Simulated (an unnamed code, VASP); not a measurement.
**AlP: VASP beside the unnamed code**

File INCAR:

```
PREC = Accurate
ENCUT = 400
EDIFF = 1E-6
ISMEAR = 0
SIGMA = 0.05
LREAL = F
LASPH = T
NELM = 120
ALGO = Normal
ISIF = 2
LWAVE = F
LCHARG = F
LDIPOL = T
IDIPOL = 3
DIPOL = 0.5 0.5 0.257
GGA = PE
IVDW = 12
NBANDS = 11
GGA_COMPAT = F
NELMDL = -8
```

The input KPOINTS:

```
regular mesh
0
Gamma
  9 9 1
```

File POSCAR:

```
AlP
1.0
    3.9263063881      0.0000000000      0.0000000000
   -1.9631531940      3.4002810751      0.0000000000
    0.0000000000      0.0000000000     17.5175123072
Al P
1 1
Direct
    0.3333333333      0.6666666667      0.2573856421
    0.6666666667      0.3333333333      0.2568857907
```

Input for the unnamed code:

```yaml
crystal:
  lattice:
    - [3.9263063881, 0.0, 0.0]
    - [-1.963153194, 3.4002810751, 0.0]
    - [0.0, 0.0, 17.5175123072]
  atoms:
    - { symbol: Al, position: [0.3333333333, 0.6666666667, 0.2573856421] }
    - { symbol: P, position: [0.6666666667, 0.3333333333, 0.2568857907] }
basis:
  ecutwfc: 420
kpoints:
  mp_grid: { grid: [9, 9, 1] }
hamiltonian:
  xc: pbe
  pseudopotentials: { kind: paw, paw: { folder: soft_1 } }
  dispersion: d3bj
scf:
  occupations: { method: gaussian, width: 0.05 }
output:
  forces: true
  eigenvalues: true
efield:
  axis: 3
  dipole_correction: true
  ramp_width: 0.04
```

Alike in both runs: task single point; functional PBE; dispersion D3(BJ); k mesh 9 × 9 × 1; occupations gaussian, width 0.05 eV; no spin polarisation.

|  | VASP | unnamed code |
| --- | --- | --- |
| version | VASP 6.6.1 | unnamed code |
| potentials or method | VASP PAW PBE potentials, release 64 (Al, P), cutoff 400 eV | scalar-relativistic, plane waves, PAW |
| valence electrons in the cell | 8 | 8 |

```csv
,VASP,unnamed code,unnamed code less VASP
gap on the k mesh at the Fermi level (eV),2.39,2.39,-0.007
least direct gap on the mesh (eV),2.67,2.67,0.000
```

Cost of the runs:

|  | VASP | unnamed code |
| --- | --- | --- |
| wall time | not given | 3.4 s |
| run on | 1 core | 1 thread |
| processor | Intel Xeon Platinum 8375C (Ice Lake) | Intel Xeon Platinum 8259CL (Skylake/Cascade Lake) |
| launch command | `mpirun -np 1 vasp_std > vasp.out` | `dft run input.yaml --threads 1 --pin off --max-ram 3072MiB --backend cpu --events-out ev --progress --plain --runs-dir out` |

Each time is that of a single run on a host shared with other jobs, which can slow it. A run may also have computed things that aren't shown. The unnamed code was a development build.
